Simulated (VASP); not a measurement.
# SnPbO2 (P4mm) in VASP: further runs, part 2 of 2

VASP 6.6.1.

## 3. Single point, PBE

Contents of INCAR:

```
PREC = Accurate ; ENCUT = 520
EDIFF = 1E-7 ; ISMEAR = -1
SIGMA = 0.02 ; LREAL = F
LASPH = T ; NELM = 80
ALGO = Normal ; ISIF = 2
LWAVE = F ; LCHARG = T
GGA = PE ; LELF = T
LVHAR = T ; NBANDS = 28
```

Contents of KPOINTS:

```
regular mesh
0
Gamma
  6 6 6
```

Contents of POSCAR:

```
SnPbO2
1.0
    3.8682734985      0.0000000000      0.0000000000
    0.0000000000      3.8682734985      0.0000000000
    0.0000000000      0.0000000000      4.8975259038
Pb Sn O
1 1 2
Direct
    0.0000000000      0.0000000000      0.2543065904
    0.5000000000      0.5000000000      0.7752054720
    0.5000000000      0.0000000000     -0.0147560312
    0.0000000000      0.5000000000     -0.0147560312
```

Potentials or basis: VASP PAW PBE potentials, release 64 (Pb_d, Sn_d, O).

Run with:

```
$ cat potpaw_PBE.64/Pb_d/POTCAR potpaw_PBE.64/Sn_d/POTCAR potpaw_PBE.64/O/POTCAR > POTCAR
$ mpirun -np 1 vasp_std > vasp.out
```

OUTCAR:

```text
PREC = Accurate
   ENCUT = 520
   EDIFF = 1E-7
   ISMEAR = -1
   LREAL = F
   LASPH = T
   NELM = 80
   ISIF = 2
   GGA = PE

 ion  position               nearest neighbor table
   1  0.000  0.000  0.254-   3 2.34   4 2.34   4 2.34   3 2.34   2 3.60   2 3.60   2 3.60   2 3.60
                             2 3.74   2 3.74   2 3.74   2 3.74
   2  0.500  0.500  0.775-   3 2.19   4 2.19   3 2.19   4 2.19   1 3.60   1 3.60   1 3.60   1 3.60
                             1 3.74   1 3.74   1 3.74   1 3.74
   3  0.500  0.000  0.985-   2 2.19   2 2.19   1 2.34   1 2.34
   4  0.000  0.500  0.985-   2 2.19   2 2.19   1 2.34   1 2.34

  LATTYP: Found a simple tetragonal cell.
 ALAT       =     3.8682734985
 C/A-ratio  =     1.2660753966

  Lattice vectors:

 A1 = (   3.8682734985,   0.0000000000,   0.0000000000)
 A2 = (   0.0000000000,   3.8682734985,   0.0000000000)
 A3 = (   0.0000000000,   0.0000000000,   4.8975259038)

Analysis of symmetry for initial positions (statically):
=====================================================================
 Subroutine PRICEL returns:
 Original cell was already a primitive cell.

 Routine SETGRP: Setting up the symmetry group for a
 simple tetragonal supercell.

 Subroutine GETGRP returns: Found  8 space group operations
 (whereof  8 operations were pure point group operations)
 out of a pool of 16 trial point group operations.

The static configuration has the point symmetry C_4v.

Analysis of symmetry for dynamics (positions and initial velocities):
=====================================================================
 Subroutine PRICEL returns:
 Original cell was already a primitive cell.

 Routine SETGRP: Setting up the symmetry group for a
 simple tetragonal supercell.

 Subroutine GETGRP returns: Found  8 space group operations
 (whereof  8 operations were pure point group operations)
 out of a pool of 16 trial point group operations.

The dynamic configuration has the point symmetry C_4v.

 Subroutine INISYM returns: Found  8 space group operations
 (whereof  8 operations are pure point group operations),
 and found     1 'primitive' translations

----------------------------------------------------------------------------------------

                                     Primitive cell

  volume of cell :      73.2843

  direct lattice vectors                    reciprocal lattice vectors
     3.868273498  0.000000000  0.000000000     0.258513262  0.000000000  0.000000000
     0.000000000  3.868273498  0.000000000     0.000000000  0.258513262  0.000000000
     0.000000000  0.000000000  4.897525904     0.000000000  0.000000000  0.204184729

  length of vectors
     3.868273498  3.868273498  4.897525904     0.258513262  0.258513262  0.204184729

  position of ions in fractional coordinates (direct lattice)
     0.000000000  0.000000000  0.254306590
     0.500000000  0.500000000  0.775205472
     0.500000000  0.000000000  0.985243969
     0.000000000  0.500000000  0.985243969

  ion indices of the primitive-cell ions
   primitive index   ion index
                 1           1
                 2           2
                 3           3
                 4           4

----------------------------------------------------------------------------------------

[... 25 lines left out ...]
            Coordinates               Weight
  0.000000  0.000000  0.000000      1.000000
  0.166667  0.000000  0.000000      4.000000
  0.333333  0.000000  0.000000      4.000000
  0.500000  0.000000  0.000000      2.000000
  0.166667  0.166667  0.000000      4.000000
  0.333333  0.166667  0.000000      8.000000
[... 16 lines left out ...]
  0.333333  0.000000  0.333333      8.000000
  0.500000  0.000000  0.333333      4.000000
 [... further k-points ...]
   k-points           NKPTS =     40   k-points in BZ     NKDIM =     40   number of bands    NBANDS=     28
   number of dos      NEDOS =    301   number of ions     NIONS =      4
   total plane-waves  NPLWV =  32400
   dimension x,y,z NGX =    30 NGY =   30 NGZ =   36
   dimension x,y,z NGXF=    60 NGYF=   60 NGZF=   72
   ions per type =               1   1   2
   NGX,Y,Z   is equivalent  to a cutoff of  12.89, 12.89, 12.22 a.u.
   NGXF,Y,Z  is equivalent  to a cutoff of  25.79, 25.79, 24.44 a.u.
 SYSTEM =  unknown system
   PREC   = accura    normal or accurate (medium, high low for compatibility)
   ISTART =      0    job   : 0-new  1-cont  2-samecut
   ICHARG =      2    charge: 1-file 2-atom 10-const
   ISPIN  =      1    spin polarized calculation?
   LNONCOLLINEAR =      F non collinear calculations
   LSORBIT =      F    spin-orbit coupling
   LASPH  =      T    aspherical Exc in radial PAW
   ENCUT  =  520.0 eV  38.22 Ry    6.18 a.u.   7.19  7.19  9.11*2*pi/ulx,y,z
   NELM   =     80;   NELMIN=  2; NELMDL= -5     # of ELM steps
   EDIFF  = 0.1E-06   stopping-criterion for ELM
   LREAL  =      F    real-space projection
   EDIFFG = 0.1E-05   stopping-criterion for IOM
   NSW    =      0    number of steps for IOM
   IBRION =     -1    ionic relax: 0-MD 1-quasi-New 2-CG
   NFREE  =      0    steps in history (QN), initial steepest desc. (CG)
   ISIF   =      2    stress and relaxation
   ISYM   =      2    0-nonsym 1-usesym 2-fastsym
   POTIM  = 0.5000    time-step for ionic-motion
   TEBEG  =    0.0;   TEEND  =   0.0 temperature during run
   PSTRESS=    0.0 pullay stress
   NELECT =      40.0000    total number of electrons
   NUPDOWN=      -1.0000    fix difference up-down
   EMIN   =  10.00;   EMAX   =-10.00  energy-range for DOS
   EFERMI =   0.00;   METHOD = LEGACY
   ISMEAR =    -1;   SIGMA  =   0.02  broadening in eV -4-tet -1-fermi 0-gaus
   EFERMI_NEDOS =   21; number of points for ismear=-14 and -15
   IALGO  =     38    algorithm
   IMIX   =      4    mixing-type and parameters
     AMIX     =   0.40;   BMIX     =  1.00
     AMIX_MAG =   1.60;   BMIX_MAG =  1.00
  volume/ion in A,a.u.               =      18.32       123.64
  Fermi-wavevector in a.u.,A,eV,Ry     =   1.337903  2.528269 24.354199  1.789983
  Thomas-Fermi vector in A             =   2.466415
   LORBIT       =      0    0 simple, 1 ext, 2 COOP (PROOUT), +10 PAW based schemes
   GGA     = PE    functional components
   LHFCALC =     F    Hartree Fock is set to
   AEXX    =    0.0000 exact exchange contribution
   IVDW    =     0    specifies the selected vdW correction
   LEPSILON=     F    determine dielectric tensor
   LRPA    =     F    only Hartree local field effects (RPA)
 non-spin polarized calculation
  energy-cutoff  :      520.00
  volume of cell :       73.28
 maximum number of plane-waves:      2004
 NGX is ok and might be reduce to    30
   NGX = 15   NGY = 15   NGZ = 19

 number of electron      40.0000000 magnetization

 Free energy of the ion-electron system (eV)
  ---------------------------------------------------
  ext. energy  EPLUGINS =         0.00000000
  ---------------------------------------------------
  free energy    TOTEN  =       -22.07859673 eV

  energy without entropy =      -22.07859673  energy(sigma->0) =      -22.07859673

 E-fermi :   6.6237     XC(G=0): -10.1549

 val. band max:        6.3403932788   @ k =   0.0000   0.0000   0.0000
 cond. band min:       6.9153862762   @ k =   0.5000   0.5000   0.0000
 fundamental gap:      0.5749929974
 Fermi energy:         6.6237223065

 k-point     1 :       0.0000    0.0000    0.0000
  band No.  band energies     occupation
      1     -14.9848      2.00000
      2     -14.6582      2.00000
      3     -14.6517      2.00000
      4     -14.6517      2.00000
      5     -14.6079      2.00000
      6     -13.0354      2.00000
[... 733 lines left out ...]
     27      15.8346      0.00000
     28      15.8605      0.00000

 [... further k-points ...]

------------------------ aborting loop because EDIFF is reached ----------------------------------------

  FORCE on cell =-STRESS in cart. coord.  units (eV):
  Direction    XX          YY          ZZ          XY          YZ          ZX
  --------------------------------------------------------------------------------------
  -------------------------------------------------------------------------------------
  Total        2.5020154      2.5020154      1.9898207      0.0000000      0.0000000      0.0000000
  in kB       54.7002713     54.7002713     43.5024215      0.0000000      0.0000000      0.0000000
  external PRESSURE =      50.9676547 kB  Pullay stress =       0.0000000 kB

 VOLUME and BASIS-vectors are now :
 -----------------------------------------------------------------------------
  energy-cutoff  :      520.00
  volume of cell :       73.28
      direct lattice vectors                 reciprocal lattice vectors
     3.868273498  0.000000000  0.000000000     0.258513262  0.000000000  0.000000000
     0.000000000  3.868273498  0.000000000     0.000000000  0.258513262  0.000000000
     0.000000000  0.000000000  4.897525904     0.000000000  0.000000000  0.204184729

 POSITION                                       TOTAL-FORCE (eV/Angst)
 -----------------------------------------------------------------------------------
      0.00000      0.00000      1.24547         0.000000     -0.000000      0.421010
      1.93414      1.93414      3.79659        -0.000000      0.000000     -0.551310
      1.93414      0.00000      4.82526         0.000000      0.000000      0.065150
      0.00000      1.93414      4.82526         0.000000      0.000000      0.065150
 -----------------------------------------------------------------------------------
    total drift:                                0.000000     -0.000000      0.001018

  FREE ENERGIE OF THE ION-ELECTRON SYSTEM (eV)
  ---------------------------------------------------
  free  energy   TOTEN  =       -22.0785967308 eV

  energy  without entropy=      -22.0785967254  energy(sigma->0) =      -22.07859673
```

stdout:

```text
POSCAR found type information on POSCAR PbSnO
 POSCAR found :  3 types and       4 ions
 scaLAPACK will be used
 LDA part: xc-table for (Slater+PW92), standard interpolation
 POSCAR, INCAR and KPOINTS ok, starting setup
 FFT: planning ... GRIDC
 FFT: planning ... GRID_SOFT
 FFT: planning ... GRID
 WAVECAR not read
 entering main loop
```

It took 60 s on 1 thread of Intel Xeon Platinum 8488C (Sapphire Rapids), shared host; peak memory 0.23 GiB.

Results:

* Free energy: -22.0786 eV
* Pressure: 5.1 GPa
* Largest force: 0.551 eV/Å
* Band gap on the k mesh: 0.57 eV, indirect (least direct gap 1.77 eV)

Forces in eV/Å, atoms in the order of the input:
```
Pb   0.000  0.000  0.421
Sn   0.000  0.000 -0.551
O    0.000  0.000  0.065
O    0.000  0.000  0.065
```

Levels at points of the mesh, in eV from the valence-band top:
```csv
k point,band 18,band 19,band 20,band 21,band 22,band 23
"(0.00, 0.00, 0.00)",-2.41,-2.41,0.00,2.35,5.08,5.08
"(0.50, 0.00, 0.00)",-3.64,-2.52,-1.99,3.23,3.45,5.98
"(0.50, 0.50, 0.00)",-2.01,-1.60,-1.20,0.58,0.58,4.40
"(0.00, 0.00, 0.50)",-2.42,-2.42,-1.60,1.89,3.46,3.46
"(0.50, 0.00, 0.50)",-3.57,-1.88,-0.92,2.79,2.89,5.69
"(0.50, 0.50, 0.50)",-2.01,-1.82,-1.60,2.81,2.81,4.57
```

Caveat: spin-orbit coupling is left out, which moves the levels of the heavy elements.

## 4. Single point, r2SCAN

POSCAR is that of step 3.

Contents of INCAR.step1:

```
SYSTEM = SnPbO2
ALGO = Normal ; EDIFF = 1E-4
ENCUT = 520 ; GGA = PE
ISMEAR = 0 ; LASPH = .TRUE.
LCHARG = .FALSE. ; LREAL = .FALSE.
LWAVE = .TRUE. ; NBANDS = 28
NELM = 60 ; PREC = Accurate
SIGMA = 0.01
```

Contents of INCAR.step2:

```
SYSTEM = SnPbO2
ALGO = Normal ; EDIFF = 1E-6
ENCUT = 520 ; ISIF = 2
ISMEAR = 0 ; ISTART = 1
LASPH = .TRUE. ; LCHARG = .FALSE.
LMIXTAU = .TRUE. ; LREAL = .FALSE.
LWAVE = .FALSE. ; METAGGA = R2SCAN
NBANDS = 28 ; NELM = 60
PREC = Accurate ; SIGMA = 0.01
```

Contents of KPOINTS:

```
k-points
0
G
  6 6 6
  0 0 0
```

Potentials or basis: VASP PAW PBE potentials, release 64 (Pb_d, Sn_d, O).

Run with:

```
$ cat potpaw_PBE.64/Pb_d/POTCAR potpaw_PBE.64/Sn_d/POTCAR potpaw_PBE.64/O/POTCAR > POTCAR
$ cp INCAR.step1 INCAR
$ mpirun -np 1 vasp_std > vasp.out
$ cp INCAR.step2 INCAR
$ mpirun -np 1 vasp_std > vasp.out
```

OUTCAR:

```text
SYSTEM = SnPbO2
   EDIFF = 1E-6
   ENCUT = 520
   ISIF = 2
   ISMEAR = 0
   ISTART = 1
   LASPH = .TRUE.
   LREAL = .FALSE.
   METAGGA = R2SCAN
   NELM = 60
   PREC = Accurate

 ion  position               nearest neighbor table
   1  0.000  0.000  0.254-   3 2.34   4 2.34   4 2.34   3 2.34   2 3.60   2 3.60   2 3.60   2 3.60
                             2 3.74   2 3.74   2 3.74   2 3.74
   2  0.500  0.500  0.775-   3 2.19   4 2.19   3 2.19   4 2.19   1 3.60   1 3.60   1 3.60   1 3.60
                             1 3.74   1 3.74   1 3.74   1 3.74
   3  0.500  0.000  0.985-   2 2.19   2 2.19   1 2.34   1 2.34
   4  0.000  0.500  0.985-   2 2.19   2 2.19   1 2.34   1 2.34

  LATTYP: Found a simple tetragonal cell.
 ALAT       =     3.8682734985
 C/A-ratio  =     1.2660753966

  Lattice vectors:

 A1 = (   3.8682734985,   0.0000000000,   0.0000000000)
 A2 = (   0.0000000000,   3.8682734985,   0.0000000000)
 A3 = (   0.0000000000,   0.0000000000,   4.8975259038)

Analysis of symmetry for initial positions (statically):
=====================================================================
 Subroutine PRICEL returns:
 Original cell was already a primitive cell.

[... 168 lines left out ...]
  ext. energy  EPLUGINS =         0.00000000
  ---------------------------------------------------
  free energy    TOTEN  =       -98.27363576 eV

  energy without entropy =      -98.27363576  energy(sigma->0) =      -98.27363576

 E-fermi :   6.3689     XC(G=0): -10.8063

 val. band max:        6.2234327030   @ k =   0.0000   0.0000   0.0000
 cond. band min:       7.0059216982   @ k =   0.5000   0.5000   0.0000
 fundamental gap:      0.7824889952
 Fermi energy:         6.3688904943

 k-point     1 :       0.0000    0.0000    0.0000
  band No.  band energies     occupation
      1     -15.9021      2.00000
      2     -15.4829      2.00000
      3     -15.4683      2.00000
      4     -15.4683      2.00000
      5     -15.4214      2.00000
      6     -14.3204      2.00000
[... 733 lines left out ...]
     27      16.2262      0.00000
     28      16.2913      0.00000

 [... further k-points ...]
[... 5 lines left out ...]
  --------------------------------------------------------------------------------------
  -------------------------------------------------------------------------------------
  Total        0.8208137      0.8208137      0.7678014      0.0000000      0.0000000      0.0000000
  in kB       17.9450256     17.9450256     16.7860453      0.0000000      0.0000000      0.0000000
  external PRESSURE =      17.5586988 kB  Pullay stress =       0.0000000 kB

 VOLUME and BASIS-vectors are now :
 -----------------------------------------------------------------------------
  energy-cutoff  :      520.00
  volume of cell :       73.28
      direct lattice vectors                 reciprocal lattice vectors
     3.868273498  0.000000000  0.000000000     0.258513262  0.000000000  0.000000000
     0.000000000  3.868273498  0.000000000     0.000000000  0.258513262  0.000000000
     0.000000000  0.000000000  4.897525904     0.000000000  0.000000000  0.204184729

 POSITION                                       TOTAL-FORCE (eV/Angst)
 -----------------------------------------------------------------------------------
      0.00000      0.00000      1.24547         0.000000     -0.000000      0.111183
      1.93414      1.93414      3.79659        -0.000000      0.000000     -0.108634
      1.93414      0.00000      4.82526         0.000000     -0.000000     -0.001274
      0.00000      1.93414      4.82526         0.000000      0.000000     -0.001274
 -----------------------------------------------------------------------------------
    total drift:                                0.000000     -0.000000      0.001458

  FREE ENERGIE OF THE ION-ELECTRON SYSTEM (eV)
  ---------------------------------------------------
  free  energy   TOTEN  =       -98.2736357616 eV

  energy  without entropy=      -98.2736357616  energy(sigma->0) =      -98.27363576
```

It took 2.7 min on 1 thread of Intel Xeon Platinum 8488C (Sapphire Rapids), shared host; peak memory 0.23 GiB.

What came out:

```
Free energy            : -98.2736 eV
Pressure               : 1.8 GPa
Largest force          : 0.111 eV/Å
Band gap on the k mesh : 0.78 eV, indirect (least direct gap 2.11 eV)
```

Forces in eV/Å, atoms in the order of the input:
```
Pb   0.000  0.000  0.111
Sn   0.000  0.000 -0.109
O    0.000  0.000 -0.001
O    0.000  0.000 -0.001
```

Stress tensor (GPa, compression positive):
```
1.79 0.00 0.00
0.00 1.79 0.00
0.00 0.00 1.68
```

Levels at points of the mesh, in eV from the valence-band top:
```csv
k point,band 17,band 18,band 19,band 20,band 21,band 22,band 23,band 24
"(0.00, 0.00, 0.00)",-2.90,-2.66,-2.66,0.00,2.72,5.37,5.37,5.44
"(0.50, 0.00, 0.00)",-4.34,-3.90,-2.72,-2.13,3.51,3.79,6.41,6.52
"(0.50, 0.50, 0.00)",-2.71,-2.25,-1.83,-1.33,0.78,0.78,4.70,5.78
"(0.00, 0.00, 0.50)",-2.94,-2.68,-2.68,-1.76,2.23,3.72,3.72,4.24
"(0.50, 0.00, 0.50)",-4.60,-3.84,-2.08,-1.06,3.08,3.13,6.01,6.55
"(0.50, 0.50, 0.50)",-3.52,-2.25,-1.96,-1.84,3.04,3.04,4.96,4.96
```

Caveat: the PAW data sets were made with another functional, which shifts forces and pressure a little; spin-orbit coupling is left out, which moves the levels of the heavy elements. r2SCAN opens gaps a little over a GGA but as a rule still falls short of measured ones.

## 5. Overview

| level | k mesh | smearing | gap on the mesh (eV) | pressure (GPa) | largest force (eV/Å) |
| --- | --- | --- | --- | --- | --- |
| PBE | 4 × 4 × 4 | gaussian 0.01 eV | 0.58 | 5.1 | 0.55 |
| PBE | 6 × 6 × 6 | fermi-dirac 0.02 eV | 0.57 | 5.1 | 0.55 |
| r2SCAN | 6 × 6 × 6 | gaussian 0.01 eV | 0.78 | 1.8 | 0.11 |

Alike in all rows: task single point; potentials or basis VASP PAW PBE potentials, release 64 (Pb_d, Sn_d, O); no spin polarisation; cell as given; cutoff (eV) 520.

On the cell as given the gap runs from 0.57 eV (PBE) to 0.78 eV (r2SCAN); the meshes differ, which moves gaps too. The pressure there spans 1.8 GPa (r2SCAN) to 5.1 GPa (PBE); a positive pressure means that this level wants a larger cell, a negative one a smaller.

Caveats: spin-orbit coupling is left out, which moves the levels of the heavy elements; the PAW data sets were made with another functional, which shifts forces and pressure a little (some runs).

Absolute energies hang on the potentials; compare differences alone.
